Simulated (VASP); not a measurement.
# LiSi3SbAsPd (P1) in VASP: single point with r2SCAN

Aim: the single point of LiSi3SbAsPd with r2SCAN.

Everything below comes from runs of VASP 6.6.1. Logs are shortened: lines on timing, memory, paths and dates and some standing lists are left out, and cuts for length are marked.

**1. The cell of the first run**

The typed cell holds 7 atoms: a = 4.215 Å, b = 4.055 Å, c = 8.587 Å, α = 90.65°, β = 90.09°, γ = 89.69°.

**2. Single point, r2SCAN**

Input file POSCAR:

```
LiSi3SbAsPd
1.0
   -4.2149040000      0.0112730000      0.0033170000
   -0.0109100000      4.0551750000      0.0232350000
    0.0066910000     -0.0484210000     -8.5865040000
Li Si Pd As Sb
1 3 1 1 1
Direct
    0.4119700000      0.2990370000      0.6124610000
    0.9215850000      0.2472400000      0.7863810000
    0.4046970000      0.7607480000      0.7878730000
    0.9175390000      0.6837070000      0.9265840000
    0.9141890000      0.7096460000      0.4404750000
    0.6526560000      0.9775980000      0.2174070000
    0.1604620000      0.4646220000      0.2246970000
```

Input file INCAR.step1:

```
SYSTEM = LiSi3SbAsPd
PREC = Accurate
ENCUT = 720
ISMEAR = 1
SIGMA = 0.0391
LREAL = .False.
LASPH = .True.
NELM = 120
NBANDS = 26
GGA = PE
ALGO = Normal
EDIFF = 1E-5
LWAVE = .True.
LCHARG = .False.
GGA_COMPAT = .False.
```

Input file INCAR.step2:

```
SYSTEM = LiSi3SbAsPd
PREC = Accurate
ENCUT = 720
EDIFF = 1E-6
ISMEAR = 1
SIGMA = 0.0391
LREAL = .False.
LASPH = .True.
NELM = 120
ALGO = Normal
ISIF = 2
LWAVE = .False.
LCHARG = .False.
METAGGA = R2SCAN
LMIXTAU = .True.
NBANDS = 26
ISTART = 1
GGA_COMPAT = .False.
```

Input file KPOINTS:

```
Automatic mesh
0
Gamma
  4 5 2
  0.5 0.5 0
```

Potentials or basis: VASP PAW PBE potentials, release 64 (Li_sv, Si, Pd, As, Sb).

Launch:

```
> cat potpaw_PBE.64/Li_sv/POTCAR potpaw_PBE.64/Si/POTCAR potpaw_PBE.64/Pd/POTCAR potpaw_PBE.64/As/POTCAR potpaw_PBE.64/Sb/POTCAR > POTCAR
> cp INCAR.step1 INCAR
> mpirun -np 1 vasp_std > vasp.out
> cp INCAR.step2 INCAR
> mpirun -np 1 vasp_std > vasp.out
```

OUTCAR:

```text
SYSTEM = LiSi3SbAsPd
   PREC = Accurate
   ENCUT = 720
   EDIFF = 1E-6
   ISMEAR = 1
   LREAL = .False.
   LASPH = .True.
   NELM = 120
   ISIF = 2
   METAGGA = R2SCAN
   ISTART = 1

 ion  position               nearest neighbor table
   1  0.412  0.299  0.612-   3 2.39   2 2.56   2 2.62   3 2.67
   2  0.922  0.247  0.786-   4 2.13   1 2.56   4 2.60   1 2.62   3 2.83   3 2.92   3 2.95   3 3.01

   3  0.405  0.761  0.788-   1 2.39   4 2.40   4 2.49   1 2.67   2 2.83   2 2.92   2 2.95   2 3.01

   4  0.918  0.684  0.927-   2 2.13   3 2.40   3 2.49   2 2.60   7 2.90   6 2.97
   5  0.914  0.710  0.440-   7 2.33   6 2.47
   6  0.653  0.978  0.217-   5 2.47   7 2.86   7 2.92   7 2.95   4 2.97   7 2.98
   7  0.160  0.465  0.225-   5 2.33   6 2.86   4 2.90   6 2.92   6 2.95   6 2.98

  LATTYP: Found a triclinic cell.
 ALAT       =     4.0552562402
 B/A-ratio  =     2.3313677969
 C/A-ratio  =     1.0393721458
 COS(alpha) =     0.0008669320
 COS(beta)  =     0.0053693269
 COS(gamma) =     0.4186056673

  Lattice vectors:

 A1 = (  -0.0109100000,   4.0551750000,   0.0232350000)
 A2 = (  -0.0042190000,   4.0067540000,  -8.5632690000)
 A3 = (  -4.2149040000,   0.0112730000,   0.0033170000)

Analysis of symmetry for initial positions (statically):
=====================================================================
 Subroutine PRICEL returns:
 Original cell was already a primitive cell.

 Routine SETGRP: Setting up the symmetry group for a
 triclinic supercell.

 Subroutine GETGRP returns: Found  1 space group operations
 (whereof  1 operations were pure point group operations)
 out of a pool of  2 trial point group operations.

The static configuration has the point symmetry C_1 .

Analysis of symmetry for dynamics (positions and initial velocities):
=====================================================================
 Subroutine PRICEL returns:
 Original cell was already a primitive cell.

 Routine SETGRP: Setting up the symmetry group for a
 triclinic supercell.

 Subroutine GETGRP returns: Found  1 space group operations
 (whereof  1 operations were pure point group operations)
 out of a pool of  2 trial point group operations.

The dynamic configuration has the point symmetry C_1 .

 Subroutine INISYM returns: Found  1 space group operations
 (whereof  1 operations are pure point group operations),
 and found     1 'primitive' translations

----------------------------------------------------------------------------------------

                                     Primitive cell

  volume of cell :     146.7561

  direct lattice vectors                    reciprocal lattice vectors
    -4.214904000  0.011273000  0.003317000    -0.237255175 -0.000637270 -0.000181286
    -0.010910000  4.055175000  0.023235000     0.000658474  0.246608219 -0.001390160
     0.006691000 -0.048421000 -8.586504000    -0.000089871  0.000667073 -0.116465665

  length of vectors
     4.214920380  4.055256240  8.586643134     0.237256100  0.246613016  0.116467610

  position of ions in fractional coordinates (direct lattice)
     0.411970000  0.299037000  0.612461000
     0.921585000  0.247240000  0.786381000
     0.404697000  0.760748000  0.787873000
     0.917539000  0.683707000  0.926584000
     0.914189000  0.709646000  0.440475000
     0.652656000  0.977598000  0.217407000
     0.160462000  0.464622000  0.224697000

  ion indices of the primitive-cell ions
   primitive index   ion index
                 1           1
                 2           2
                 3           3
                 4           4
                 5           5
                 6           6
                 7           7

----------------------------------------------------------------------------------------

 KPOINTS: Automatic mesh

Automatic generation of k-mesh.
 Grid dimensions read from file:
 generate k-points for:    4    5    2

 Generating k-lattice:

  Cartesian coordinates                     Fractional coordinates (reciprocal lattice)
    -0.059313794 -0.000159318 -0.000045322     0.250000000  0.000000000 -0.000000000
     0.000131695  0.049321644 -0.000278032     0.000000000  0.200000000  0.000000000
    -0.000044935  0.000333537 -0.058232833     0.000000000 -0.000000000  0.500000000

  Length of vectors
     0.059314025  0.049322603  0.058233805

  Shift w.r.t. Gamma in fractional coordinates (k-lattice)
     0.500000000  0.500000000  0.000000000

 Subroutine IBZKPT returns following result:
 ===========================================

 Found     20 irreducible k-points:

 Following reciprocal coordinates:
            Coordinates               Weight
  0.125000  0.100000  0.000000      2.000000
  0.375000  0.100000  0.000000      2.000000
 -0.375000  0.100000  0.000000      2.000000
 -0.125000  0.100000  0.000000      2.000000
  0.125000  0.300000  0.000000      2.000000
  0.375000  0.300000  0.000000      2.000000
[... 12 lines left out ...]
  0.125000  0.500000  0.500000      2.000000
  0.375000  0.500000  0.500000      2.000000
   k-points           NKPTS =     20   k-points in BZ     NKDIM =     20   number of bands    NBANDS=     26
   number of dos      NEDOS =    301   number of ions     NIONS =      7
   total plane-waves  NPLWV = 115200
   dimension x,y,z NGX =    40 NGY =   36 NGZ =   80
   dimension x,y,z NGXF=    80 NGYF=   72 NGZF=  160
   ions per type =               1   3   1   1   1
   NGX,Y,Z   is equivalent  to a cutoff of  15.78, 14.76, 15.49 a.u.
   NGXF,Y,Z  is equivalent  to a cutoff of  31.55, 29.52, 30.98 a.u.
 SYSTEM =  LiSi3SbAsPd
   PREC   = accura    normal or accurate (medium, high low for compatibility)
   ISTART =      1    job   : 0-new  1-cont  2-samecut
   ICHARG =      0    charge: 1-file 2-atom 10-const
   ISPIN  =      1    spin polarized calculation?
   LNONCOLLINEAR =      F non collinear calculations
   LSORBIT =      F    spin-orbit coupling
   LASPH  =      T    aspherical Exc in radial PAW
   ENCUT  =  720.0 eV  52.92 Ry    7.27 a.u.   9.22  8.87 18.79*2*pi/ulx,y,z
   NELM   =    120;   NELMIN=  2; NELMDL=  0     # of ELM steps
   EDIFF  = 0.1E-05   stopping-criterion for ELM
   LREAL  =      F    real-space projection
[... 7 lines left out ...]
   TEBEG  =    0.0;   TEEND  =   0.0 temperature during run
   PSTRESS=    0.0 pullay stress
   NELECT =      35.0000    total number of electrons
   NUPDOWN=      -1.0000    fix difference up-down
   EMIN   =  10.00;   EMAX   =-10.00  energy-range for DOS
   EFERMI =   0.00;   METHOD = LEGACY
   ISMEAR =     1;   SIGMA  =   0.04  broadening in eV -4-tet -1-fermi 0-gaus
   EFERMI_NEDOS =   21; number of points for ismear=-14 and -15
   IALGO  =     38    algorithm
   IMIX   =      4    mixing-type and parameters
     AMIX     =   0.40;   BMIX     =  1.00
     AMIX_MAG =   1.60;   BMIX_MAG =  1.00
  volume/ion in A,a.u.               =      20.97       141.48
  Fermi-wavevector in a.u.,A,eV,Ry     =   1.015232  1.918511 14.023479  1.030697
  Thomas-Fermi vector in A             =   2.148506
   LORBIT       =      0    0 simple, 1 ext, 2 COOP (PROOUT), +10 PAW based schemes
   METAGGA = R2SCAN    functional components
   LHFCALC =     F    Hartree Fock is set to
   AEXX    =    0.0000 exact exchange contribution
   IVDW    =     0    specifies the selected vdW correction
   LEPSILON=     F    determine dielectric tensor
   LRPA    =     F    only Hartree local field effects (RPA)
 non-spin polarized calculation
 Methfessel and Paxton  Order N= 1 SIGMA  =   0.04
  energy-cutoff  :      720.00
  volume of cell :      146.76
 maximum number of plane-waves:      6458
 NGX is ok and might be reduce to    40
   NGX = 19   NGY = 17   NGZ = 37

 number of electron      35.0000003 magnetization

 Free energy of the ion-electron system (eV)
  ---------------------------------------------------
  ext. energy  EPLUGINS =         0.00000000
  ---------------------------------------------------
  free energy    TOTEN  =       -88.71907057 eV

  energy without entropy =      -88.71892362  energy(sigma->0) =      -88.71902159

 E-fermi :   5.5460     XC(G=0): -10.1039

 val. band max:        5.5412106312   @ k =   0.3750   0.1000   0.5000
 cond. band min:       5.5598578452   @ k =   0.3750   0.1000   0.0000
 fundamental gap:      0.0186472140
 Fermi energy:         5.5459955776

 k-point     1 :       0.1250    0.1000    0.0000
  band No.  band energies     occupation
      1     -41.9212      2.00000
      2      -7.6437      2.00000
      3      -6.3567      2.00000
      4      -2.5903      2.00000
      5      -1.0398      2.00000
      6      -0.1780      2.00000
[... 18 lines left out ...]
     25       9.6533      0.00000
     26      10.4508      0.00000

 k-point     2 :       0.3750    0.1000    0.0000
  band No.  band energies     occupation
      1     -41.9211      2.00000
      2      -6.7622      2.00000
      3      -5.6354      2.00000
      4      -4.4367      2.00000
      5      -2.7567      2.00000
      6      -0.1388      2.00000
[... 18 lines left out ...]
     25       9.6513      0.00000
     26      10.3213      0.00000

 k-point     3 :      -0.3750    0.1000    0.0000
  band No.  band energies     occupation
      1     -41.9211      2.00000
      2      -6.7423      2.00000
      3      -5.6522      2.00000
      4      -4.4607      2.00000
      5      -2.7661      2.00000
      6      -0.0966      2.00000
[... 456 lines left out ...]
 k-point    19 :       0.1250    0.5000    0.5000
  band No.  band energies     occupation
      1     -41.9209      2.00000
      2      -6.1272      2.00000
      3      -5.4161      2.00000
      4      -4.6741      2.00000
      5      -3.3055      2.00000
      6       0.3653      2.00000
[... 18 lines left out ...]
     25      10.3696      0.00000
     26      10.8219      0.00000

 k-point    20 :       0.3750    0.5000    0.5000
  band No.  band energies     occupation
      1     -41.9208      2.00000
      2      -5.6489      2.00000
      3      -4.7371      2.00000
      4      -3.9769      2.00000
      5      -2.7847      2.00000
      6      -1.7147      2.00000
[... 18 lines left out ...]
     25      11.3557      0.00000
     26      11.8476      0.00000

------------------------ aborting loop because EDIFF is reached ----------------------------------------

  FORCE on cell =-STRESS in cart. coord.  units (eV):
  Direction    XX          YY          ZZ          XY          YZ          ZX
  --------------------------------------------------------------------------------------
  -------------------------------------------------------------------------------------
  Total       -1.3205790      3.1411700      0.9618039      1.1717092     -5.5973665     -2.1699130
  in kB      -14.4171270     34.2930227     10.5002793     12.7918736    -61.1080012    -23.6895417
  external PRESSURE =      10.1253916 kB  Pullay stress =       0.0000000 kB

 VOLUME and BASIS-vectors are now :
 -----------------------------------------------------------------------------
  energy-cutoff  :      720.00
  volume of cell :      146.76
      direct lattice vectors                 reciprocal lattice vectors
    -4.214904000  0.011273000  0.003317000    -0.237255175 -0.000637270 -0.000181286
    -0.010910000  4.055175000  0.023235000     0.000658474  0.246608219 -0.001390160
     0.006691000 -0.048421000 -8.586504000    -0.000089871  0.000667073 -0.116465665

 POSITION                                       TOTAL-FORCE (eV/Angst)
 -----------------------------------------------------------------------------------
     -1.73558      1.18764     -5.25058        -0.051656     -0.637101      1.150442
     -3.88183      0.97491     -6.74346         0.035721     -2.865394      1.716657
     -1.70879      3.05138     -6.74606        -0.076015      1.108440     -0.031929
     -3.86860      2.73803     -7.93719         0.156268      2.426504     -2.722978
     -3.85801      2.86672     -3.76262         1.123254      1.160131     -2.363337
     -2.76009      3.96116     -1.84189         0.110337     -0.007565      0.197823
     -0.67990      1.87505     -1.91803        -1.297909     -1.185016      2.053323
 -----------------------------------------------------------------------------------
    total drift:                                0.001032     -0.002056      0.038516

  FREE ENERGIE OF THE ION-ELECTRON SYSTEM (eV)
  ---------------------------------------------------
  free  energy   TOTEN  =       -88.7190705728 eV

  energy  without entropy=      -88.7189236227  energy(sigma->0) =      -88.71902159
```

Run time: 10 min. Hardware: 1 thread of Intel Xeon Platinum 8259CL at 2.50GHz (Skylake/Cascade Lake), shared host; peak memory 0.47 GiB.

What came out:

```
Free energy            : -88.7191 eV
Pressure               : 1.0 GPa
Largest force          : 3.651 eV/Å
Band gap on the k mesh : zero (an odd number of electrons rules out a gap without spin polarisation)
```

Forces in eV/Å, atoms in the order of the input:
```
Li  -0.052 -0.637  1.150
Si   0.036 -2.865  1.717
Si  -0.076  1.108 -0.032
Si   0.156  2.427 -2.723
Pd   1.123  1.160 -2.363
As   0.110 -0.008  0.198
Sb  -1.298 -1.185  2.053
```

Stress tensor (GPa, compression positive):
```
-1.44  1.28 -2.37
 1.28  3.43 -6.11
-2.37 -6.11  1.05
```

Levels at points of the mesh, in eV from the Fermi level:
```
           k point  band 15  band 16  band 17  band 18  band 19  band 20  band 21  band 22
(0.12, 0.10, 0.00)    -1.70    -1.19    -0.25     0.02     0.77     1.66     2.13     2.75
```

Caveat: the k points lie up to 0.37 Å⁻¹ apart, too coarse for converged energies and pressures of a metal; the PAW data sets were made with another functional, which shifts forces and pressure a little; spin-orbit coupling is left out, which moves the levels of the heavy elements.
